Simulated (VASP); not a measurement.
# MnO2 (P1) in VASP: single point with PBE

Aim: the single point of MnO2 with PBE.

All numbers are computed with VASP 6.6.1; they aren't measurements. Logs are shortened: lines on timing, memory, paths and dates and some standing lists are left out, and cuts for length are marked.

## (1) The cell of the first run

The typed cell holds 3 atoms: a = 4.872 Å, b = 4.872 Å, c = 4.872 Å, α = 34.10°, β = 34.10°, γ = 34.10°.

## (2) Single point, PBE

INCAR

```
PREC = Accurate ; ENCUT = 600
EDIFF = 1E-6 ; ISMEAR = 1
SIGMA = 0.19 ; LREAL = F
LASPH = T ; NELM = 120
ALGO = Normal ; ISIF = 2
LWAVE = F ; LCHARG = F
GGA = PE ; NBANDS = 20
GGA_COMPAT = F
```

KPOINTS

```
Automatic mesh
0
Gamma
  3 3 3
```

POSCAR

```
MnO2
1.0
    1.4284348394      0.8247072390      4.5839315268
   -1.4284348394      0.8247072390      4.5839315268
    0.0000000000     -1.6494144781      4.5839315268
Mn O
1 2
Direct
    0.0463313483     -0.1038695012     -0.0362793608
    0.2619598030      0.2018161662      0.2949593982
    0.6968306377      0.7297743101      0.7621803698
```

Potentials or basis: VASP PAW PBE potentials, release 64 (Mn_pv, O).

The run is started by

```sh
> cat potpaw_PBE.64/Mn_pv/POTCAR potpaw_PBE.64/O/POTCAR > POTCAR
> mpirun -np 1 vasp_std > vasp.out
```

OUTCAR:

```text
PREC = Accurate
   ENCUT = 600
   EDIFF = 1E-6
   ISMEAR = 1
   LREAL = F
   LASPH = T
   NELM = 120
   ISIF = 2
   GGA = PE

 ion  position               nearest neighbor table
   1  0.046  0.896  0.964-   2 1.68   2 1.74   3 1.89   2 1.94   3 2.19   3 2.25
   2  0.262  0.202  0.295-   1 1.68   1 1.74   1 1.94
   3  0.697  0.730  0.762-   1 1.89   1 2.19   1 2.25

  LATTYP: Found a trigonal (rhomboedric) cell.
 ALAT       =     4.8716523237
 COS(alpha) =     0.8280515398

  Lattice vectors:

 A1 = (   1.4284348394,   0.8247072390,   4.5839315268)
 A2 = (  -1.4284348394,   0.8247072390,   4.5839315268)
 A3 = (   0.0000000000,  -1.6494144781,   4.5839315268)

Analysis of symmetry for initial positions (statically):
=====================================================================
 Subroutine PRICEL returns:
 Original cell was already a primitive cell.

 Routine SETGRP: Setting up the symmetry group for a
 trigonal (rhombohedral) supercell.

 Subroutine GETGRP returns: Found  1 space group operations
 (whereof  1 operations were pure point group operations)
 out of a pool of 12 trial point group operations.

The static configuration has the point symmetry C_1 .

Analysis of symmetry for dynamics (positions and initial velocities):
=====================================================================
 Subroutine PRICEL returns:
 Original cell was already a primitive cell.

 Routine SETGRP: Setting up the symmetry group for a
 trigonal (rhombohedral) supercell.

 Subroutine GETGRP returns: Found  1 space group operations
 (whereof  1 operations were pure point group operations)
 out of a pool of 12 trial point group operations.

The dynamic configuration has the point symmetry C_1 .

 Subroutine INISYM returns: Found  1 space group operations
 (whereof  1 operations are pure point group operations),
 and found     1 'primitive' translations

----------------------------------------------------------------------------------------

                                     Primitive cell

  volume of cell :      32.4003

  direct lattice vectors                    reciprocal lattice vectors
     1.428434839  0.824707239  4.583931527     0.350033468  0.202091917  0.072717782
    -1.428434839  0.824707239  4.583931527    -0.350033468  0.202091917  0.072717782
     0.000000000 -1.649414478  4.583931527     0.000000000 -0.404183833  0.072717782

  length of vectors
     4.871652324  4.871652324  4.871652324     0.410673163  0.410673163  0.410673163

  position of ions in fractional coordinates (direct lattice)
     0.046331348  0.896130499  0.963720639
     0.261959803  0.201816166  0.294959398
     0.696830638  0.729774310  0.762180370

  ion indices of the primitive-cell ions
   primitive index   ion index
                 1           1
                 2           2
                 3           3

----------------------------------------------------------------------------------------

 KPOINTS: Automatic mesh

Automatic generation of k-mesh.
 Grid dimensions read from file:
 generate k-points for:    3    3    3

 Generating k-lattice:

  Cartesian coordinates                     Fractional coordinates (reciprocal lattice)
     0.116677823  0.067363972  0.024239261     0.333333333 -0.000000000 -0.000000000
    -0.116677823  0.067363972  0.024239261    -0.000000000  0.333333333 -0.000000000
     0.000000000 -0.134727944  0.024239261    -0.000000000 -0.000000000  0.333333333

  Length of vectors
     0.136891054  0.136891054  0.136891054

  Shift w.r.t. Gamma in fractional coordinates (k-lattice)
     0.000000000  0.000000000  0.000000000

 Subroutine IBZKPT returns following result:
 ===========================================

 Found     14 irreducible k-points:

 Following reciprocal coordinates:
            Coordinates               Weight
  0.000000  0.000000  0.000000      1.000000
  0.333333  0.000000 -0.000000      2.000000
  0.000000  0.333333 -0.000000      2.000000
 -0.000000 -0.000000  0.333333      2.000000
  0.333333  0.333333 -0.000000      2.000000
 -0.333333  0.000000 -0.333333      2.000000
 -0.000000  0.333333  0.333333      2.000000
 -0.333333  0.333333  0.000000      2.000000
  0.333333  0.000000 -0.333333      2.000000
 -0.000000 -0.333333  0.333333      2.000000
  0.333333  0.333333  0.333333      2.000000
 -0.333333  0.333333  0.333333      2.000000
  0.333333 -0.333333  0.333333      2.000000
  0.333333  0.333333 -0.333333      2.000000
   k-points           NKPTS =     14   k-points in BZ     NKDIM =     14   number of bands    NBANDS=     20
   number of dos      NEDOS =    301   number of ions     NIONS =      3
   total plane-waves  NPLWV =  64000
   dimension x,y,z NGX =    40 NGY =   40 NGZ =   40
   dimension x,y,z NGXF=    80 NGYF=   80 NGZF=   80
   ions per type =               1   2
   NGX,Y,Z   is equivalent  to a cutoff of  13.65, 13.65, 13.65 a.u.
   NGXF,Y,Z  is equivalent  to a cutoff of  27.30, 27.30, 27.30 a.u.
 SYSTEM =  unknown system
   PREC   = accura    normal or accurate (medium, high low for compatibility)
   ISTART =      0    job   : 0-new  1-cont  2-samecut
   ICHARG =      2    charge: 1-file 2-atom 10-const
   ISPIN  =      1    spin polarized calculation?
   LNONCOLLINEAR =      F non collinear calculations
   LSORBIT =      F    spin-orbit coupling
   LASPH  =      T    aspherical Exc in radial PAW
   ENCUT  =  600.0 eV  44.10 Ry    6.64 a.u.   9.73  9.73  9.73*2*pi/ulx,y,z
   NELM   =    120;   NELMIN=  2; NELMDL= -5     # of ELM steps
   EDIFF  = 0.1E-05   stopping-criterion for ELM
   LREAL  =      F    real-space projection
   EDIFFG = 0.1E-04   stopping-criterion for IOM
   NSW    =      0    number of steps for IOM
   IBRION =     -1    ionic relax: 0-MD 1-quasi-New 2-CG
   NFREE  =      0    steps in history (QN), initial steepest desc. (CG)
   ISIF   =      2    stress and relaxation
   ISYM   =      2    0-nonsym 1-usesym 2-fastsym
   POTIM  = 0.5000    time-step for ionic-motion
   TEBEG  =    0.0;   TEEND  =   0.0 temperature during run
   PSTRESS=    0.0 pullay stress
   NELECT =      25.0000    total number of electrons
   NUPDOWN=      -1.0000    fix difference up-down
   EMIN   =  10.00;   EMAX   =-10.00  energy-range for DOS
   EFERMI =   0.00;   METHOD = LEGACY
   ISMEAR =     1;   SIGMA  =   0.19  broadening in eV -4-tet -1-fermi 0-gaus
   EFERMI_NEDOS =   21; number of points for ismear=-14 and -15
   IALGO  =     38    algorithm
   IMIX   =      4    mixing-type and parameters
     AMIX     =   0.40;   BMIX     =  1.00
     AMIX_MAG =   1.60;   BMIX_MAG =  1.00
  volume/ion in A,a.u.               =      10.80        72.88
  Fermi-wavevector in a.u.,A,eV,Ry     =   1.501545  2.837508 30.676196  2.254637
  Thomas-Fermi vector in A             =   2.612902
   LORBIT       =      0    0 simple, 1 ext, 2 COOP (PROOUT), +10 PAW based schemes
   GGA     = PE    functional components
   LHFCALC =     F    Hartree Fock is set to
   AEXX    =    0.0000 exact exchange contribution
   IVDW    =     0    specifies the selected vdW correction
   LEPSILON=     F    determine dielectric tensor
   LRPA    =     F    only Hartree local field effects (RPA)
 non-spin polarized calculation
 Methfessel and Paxton  Order N= 1 SIGMA  =   0.19
  energy-cutoff  :      600.00
  volume of cell :       32.40
 maximum number of plane-waves:      1085
   NGX = 19   NGY = 19   NGZ = 19

 number of electron      25.0000005 magnetization

 Free energy of the ion-electron system (eV)
  ---------------------------------------------------
  ext. energy  EPLUGINS =         0.00000000
  ---------------------------------------------------
  free energy    TOTEN  =       -21.67589225 eV

  energy without entropy =      -21.64055660  energy(sigma->0) =      -21.66411370

 E-fermi :   3.8422     XC(G=0): -10.9181

 val. band max:        3.8392414115   @ k =   0.3333   0.0000  -0.0000
 cond. band min:       3.8762279445   @ k =  -0.3333   0.3333   0.3333
 fundamental gap:      0.0369865331
 Fermi energy:         3.8422378358

 k-point     1 :       0.0000    0.0000    0.0000
  band No.  band energies     occupation
      1     -45.2961      2.00000
      2     -45.0970      2.00000
      3     -45.0185      2.00000
      4     -17.0220      2.00000
      5     -13.6287      2.00000
      6      -3.2443      2.00000
[... 12 lines left out ...]
     19      17.6291      0.00000
     20      23.2563      0.00000

 k-point     2 :       0.3333    0.0000   -0.0000
  band No.  band energies     occupation
      1     -45.3359      2.00000
      2     -45.2101      2.00000
      3     -45.0101      2.00000
      4     -16.3702      2.00000
      5     -13.4162      2.00000
      6      -3.6229      2.00000
[... 12 lines left out ...]
     19      18.2078      0.00000
     20      18.8386      0.00000

 k-point     3 :       0.0000    0.3333   -0.0000
  band No.  band energies     occupation
      1     -45.4176      2.00000
      2     -45.1488      2.00000
      3     -45.0073      2.00000
      4     -16.2902      2.00000
      5     -13.3831      2.00000
      6      -3.5392      2.00000
[... 12 lines left out ...]
     19      17.4666      0.00000
     20      18.8490      0.00000

 k-point     4 :      -0.0000   -0.0000    0.3333
  band No.  band energies     occupation
      1     -45.4448      2.00000
      2     -45.1261      2.00000
      3     -45.0069      2.00000
      4     -16.2748      2.00000
      5     -13.4020      2.00000
      6      -3.4767      2.00000
[... 12 lines left out ...]
     19      17.6606      0.00000
     20      18.7928      0.00000

 k-point     5 :       0.3333    0.3333   -0.0000
  band No.  band energies     occupation
      1     -45.4448      2.00000
      2     -45.1261      2.00000
      3     -45.0070      2.00000
      4     -16.2677      2.00000
      5     -13.4056      2.00000
      6      -3.5001      2.00000
[... 12 lines left out ...]
     19      18.4006      0.00000
     20      18.9654      0.00000

 k-point     6 :      -0.3333    0.0000   -0.3333
  band No.  band energies     occupation
      1     -45.4176      2.00000
      2     -45.1488      2.00000
      3     -45.0073      2.00000
      4     -16.2792      2.00000
      5     -13.3943      2.00000
      6      -3.5477      2.00000
[... 12 lines left out ...]
     19      18.2688      0.00000
     20      19.1402      0.00000

 k-point     7 :      -0.0000    0.3333    0.3333
  band No.  band energies     occupation
      1     -45.3359      2.00000
      2     -45.2101      2.00000
      3     -45.0101      2.00000
      4     -16.3628      2.00000
      5     -13.4271      2.00000
      6      -3.6612      2.00000
[... 12 lines left out ...]
     19      18.0938      0.00000
     20      18.5991      0.00000

 k-point     8 :      -0.3333    0.3333    0.0000
  band No.  band energies     occupation
      1     -45.4425      2.00000
      2     -45.2050      2.00000
      3     -45.0000      2.00000
      4     -16.0117      2.00000
      5     -13.1541      2.00000
      6      -3.2467      2.00000
[... 12 lines left out ...]
     19      17.8055      0.00000
     20      18.4890      0.00000

 k-point     9 :       0.3333    0.0000   -0.3333
  band No.  band energies     occupation
      1     -45.4426      2.00000
      2     -45.2050      2.00000
      3     -45.0000      2.00000
      4     -16.0113      2.00000
      5     -13.1540      2.00000
      6      -3.2361      2.00000
[... 12 lines left out ...]
     19      17.9055      0.00000
     20      18.2291      0.00000

 k-point    10 :      -0.0000   -0.3333    0.3333
  band No.  band energies     occupation
      1     -45.4426      2.00000
      2     -45.2050      2.00000
      3     -44.9999      2.00000
      4     -16.0116      2.00000
      5     -13.1568      2.00000
      6      -3.2288      2.00000
[... 12 lines left out ...]
     19      17.5921      0.00000
     20      18.3390      0.00000

 k-point    11 :       0.3333    0.3333    0.3333
  band No.  band energies     occupation
      1     -45.2961      2.00000
      2     -45.0971      2.00000
      3     -45.0186      2.00000
      4     -16.9722      2.00000
      5     -13.7327      2.00000
      6      -3.2344      2.00000
[... 12 lines left out ...]
     19      17.8299      0.00000
     20      23.4557      0.00000

 k-point    12 :      -0.3333    0.3333    0.3333
  band No.  band energies     occupation
      1     -45.3359      2.00000
      2     -45.2101      2.00000
      3     -45.0101      2.00000
      4     -16.3535      2.00000
      5     -13.4379      2.00000
      6      -3.7642      2.00000
[... 12 lines left out ...]
     19      18.0278      0.00000
     20      19.7746      0.00000

 k-point    13 :       0.3333   -0.3333    0.3333
  band No.  band energies     occupation
      1     -45.4176      2.00000
      2     -45.1488      2.00000
      3     -45.0074      2.00000
      4     -16.2698      2.00000
      5     -13.4087      2.00000
      6      -3.6567      2.00000
[... 12 lines left out ...]
     19      18.1703      0.00000
     20      19.6673      0.00000

 k-point    14 :       0.3333    0.3333   -0.3333
  band No.  band energies     occupation
      1     -45.4448      2.00000
      2     -45.1261      2.00000
      3     -45.0070      2.00000
      4     -16.2573      2.00000
      5     -13.4217      2.00000
      6      -3.6013      2.00000
[... 12 lines left out ...]
     19      18.2416      0.00000
     20      19.5146      0.00000

------------------------ aborting loop because EDIFF is reached ----------------------------------------

  FORCE on cell =-STRESS in cart. coord.  units (eV):
  Direction    XX          YY          ZZ          XY          YZ          ZX
  --------------------------------------------------------------------------------------
  -------------------------------------------------------------------------------------
  Total        0.4980497      3.3006988     -1.2919725     -1.4106071     -1.4090471     -0.3583504
  in kB       24.6282575    163.2175521    -63.8872572    -69.7536653    -69.6765253    -17.7202112
  external PRESSURE =      41.3195175 kB  Pullay stress =       0.0000000 kB

 VOLUME and BASIS-vectors are now :
 -----------------------------------------------------------------------------
  energy-cutoff  :      600.00
  volume of cell :       32.40
      direct lattice vectors                 reciprocal lattice vectors
     1.428434839  0.824707239  4.583931527     0.350033468  0.202091917  0.072717782
    -1.428434839  0.824707239  4.583931527    -0.350033468  0.202091917  0.072717782
     0.000000000 -1.649414478  4.583931527     0.000000000 -0.404183833  0.072717782

 POSITION                                       TOTAL-FORCE (eV/Angst)
 -----------------------------------------------------------------------------------
     -1.21388     -0.81232      8.73781        -0.588074     -1.647542      4.857831
      0.08591     -0.10403      3.47799         0.558146      1.799240     -2.467777
     -0.04706     -0.08062     10.03324         0.029928     -0.151698     -2.390054
 -----------------------------------------------------------------------------------
    total drift:                               -0.000012      0.000085     -0.000378

  FREE ENERGIE OF THE ION-ELECTRON SYSTEM (eV)
  ---------------------------------------------------
  free  energy   TOTEN  =       -21.6758922544 eV

  energy  without entropy=      -21.6405566038  energy(sigma->0) =      -21.66411370
```

Wall time 23 s (1 thread of AMD EPYC 9R45 (Zen 5), shared host); peak memory 0.2 GiB.

Results:

```
Free energy            : -21.6759 eV
Pressure               : 4.1 GPa
Largest force          : 5.163 eV/Å
Band gap on the k mesh : zero (an odd number of electrons rules out a gap without spin polarisation)
```

Forces on the atoms (eV/Å):
```
Mn  -0.588 -1.648  4.858
O    0.558  1.799 -2.468
O    0.030 -0.152 -2.390
```

Caveat: the k points lie up to 0.86 Å⁻¹ apart, too coarse for converged energies and pressures of a metal; an odd number of electrons without spin polarisation forces a metal; a magnetic or distorted state may lie lower; the run has no spin polarisation; semilocal functionals often make such compounds metallic where correlation or magnetic order opens a gap, which also shifts bond lengths. Spin polarisation is off, so any magnetic state and its effect on volume and gap are missing.
